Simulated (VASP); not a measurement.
Write the native input for VASP 6.6.1 that does the following.

* Task: single point
* Functional: PBE
* Potentials or basis: VASP PAW PBE potentials, release 64 (Zr_sv, H)
* Cutoff: 520 eV
* k mesh: 12 × 12 × 6
* Occupations: gaussian, width 0.1 eV
* Spin: no spin polarisation
* Dipole correction: no
* Further INCAR settings: ALGO = Normal; EDIFF = 1e-06; NBANDS = 26

The structure of Zr3H lies in POSCAR:

```
Zr3H
1.0
    3.1893378956      0.0000000000      0.0000000000
   -1.5946689478      2.7620476389      0.0000000000
    0.0000000000      0.0000000000      8.1702044101
Zr H
3 1
Direct
    0.0000000000      0.0000000000      0.9674293761
    0.3333333333      0.6666666667      0.2776701816
    0.3333333333      0.6666666667      0.6368733150
    0.6666666667      0.3333333333      0.7945690873
```

The cell was generated, and may not be a known phase.

One way to write it, as run:

INCAR

```
ALGO = Normal ; EDIFF = 1E-6
ENCUT = 520 ; GGA = PE
ISIF = 2 ; ISMEAR = 0
LASPH = True ; LCHARG = False
LREAL = False ; LWAVE = False
NBANDS = 26 ; NELM = 100
PREC = Accurate ; SIGMA = 0.1
```

KPOINTS

```
k-points
0
Gamma
  12 12 6
```

Potentials or basis: VASP PAW PBE potentials, release 64 (Zr_sv, H).

Launch:

```console
$ cat potpaw_PBE.64/Zr_sv/POTCAR potpaw_PBE.64/H/POTCAR > POTCAR
$ mpirun -np 1 vasp_std > vasp.out
```

It gave:

```
Pressure               : 0.0 GPa
Largest force          : 0.004 eV/Å
Band gap on the k mesh : zero (an odd number of electrons rules out a gap without spin polarisation)
```

It took 2.4 min on 1 thread of Intel(R) Xeon(R) Platinum 8488C (Sapphire Rapids), on a shared host, peak memory 0.28 GiB.
